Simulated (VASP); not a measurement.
## RbCl: single point with LDA

RbCl:

```xyz
2
Lattice="0.0000 3.1885 3.1885 3.1885 0.0000 3.1885 3.1885 3.1885 0.0000" Properties=species:S:1:pos:R:3 pbc="T T T"
Rb    0.0000    0.0000    0.0000
Cl    3.1885    3.1885    3.1885
```

```yaml
Program: VASP 6.6.1
Task: single point
Functional: LDA
Potentials_or_basis: VASP PAW LDA potentials, release 64 (Rb_sv, Cl)
Cutoff: 500 eV
k_mesh: 6 × 6 × 6
Occupations: gaussian, width 0.02 eV
Spin: no spin polarisation
```

| Item | Value |
| --- | --- |
| Pressure | 0.0 GPa |
| Band gap on the k mesh | 4.86 eV |

Levels at points of the mesh, in eV from the valence-band top:
| k point | band 4 | band 5 | band 6 | band 7 | band 8 | band 9 | band 10 | band 11 | band 12 | band 13 |
| --- | --- | --- | --- | --- | --- | --- | --- | --- | --- | --- |
| (0.00, 0.00, 0.00) | -7.69 | -7.69 | 0.00 | 0.00 | 0.00 | 4.86 | 7.75 | 7.75 | 7.75 | 8.86 |
| (0.50, 0.00, 0.00) | -7.71 | -7.64 | -1.09 | -0.46 | -0.46 | 7.65 | 7.96 | 10.25 | 10.25 | 11.41 |
| (0.50, 0.50, 0.00) | -7.85 | -7.85 | -0.32 | -0.09 | -0.09 | 5.75 | 8.15 | 9.80 | 10.11 | 10.62 |

Run time: 38 s on 1 thread of Intel Xeon 8259CL, with other jobs on the host, peak memory 0.14 GiB.

As with any semilocal functional, this LDA gap is likely too small.
